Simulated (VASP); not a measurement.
Write the native input for VASP 6.6.1 that does the following.

| Property | Result |
| --- | --- |
| Task | single point |
| Functional | PBE |
| Dispersion | D3(BJ) |
| Potentials or basis | VASP PAW PBE potentials, release 64 (Si) |
| Cutoff | 520 eV |
| k mesh | 9 × 9 × 1 |
| Occupations | gaussian, width 0.1 eV |
| Spin | no spin polarisation |
| Dipole correction | yes |
| Further INCAR settings | ALGO = Normal; EDIFF = 1e-06; NBANDS = 16 |

The structure of Si lies in POSCAR:

```
Si
1.0
    3.8472023583      0.0000000000      0.0000000000
   -1.9236011791      3.3317749758      0.0000000000
    0.0000000000      0.0000000000     18.4446971457
Si
4
Direct
    0.3333333333      0.6666666667      0.2695814701
    0.6666666667      0.3333333333      0.2439725610
    0.8888888889      0.1111111111      0.4995851693
    1.2222222222     -0.2222222222      0.4739762602
```

The input as run:

INCAR

```
  ALGO = Normal
  DIPOL = 0.5 0.5 0.372
  EDIFF = 1E-6
  ENCUT = 520
  GGA = PE
  IDIPOL = 3
  ISIF = 2
  ISMEAR = 0
  IVDW = 12
  LASPH = True
  LCHARG = False
  LDIPOL = True
  LREAL = False
  LWAVE = False
  NBANDS = 16
  NELM = 80
  PREC = Accurate
  SIGMA = 0.1
```

KPOINTS

```
k-points
0
Gamma
  9 9 1
```

Potentials or basis: VASP PAW PBE potentials, release 64 (Si).

Command:

```console
$ cat potpaw_PBE.64/Si/POTCAR > POTCAR
$ mpirun -np 1 vasp_std > vasp.out
```

Results of the run:

```yaml
Largest_force: 0.271 eV/Å
Band_gap_on_the_k_mesh: 0.18 eV, direct
Dispersion_energy_per_atom: -0.249 eV
```

Run time: 70 s on 1 thread of AMD EPYC 9R45 96-Core Processor (Zen 5) (shared host), peak memory 0.33 GiB.
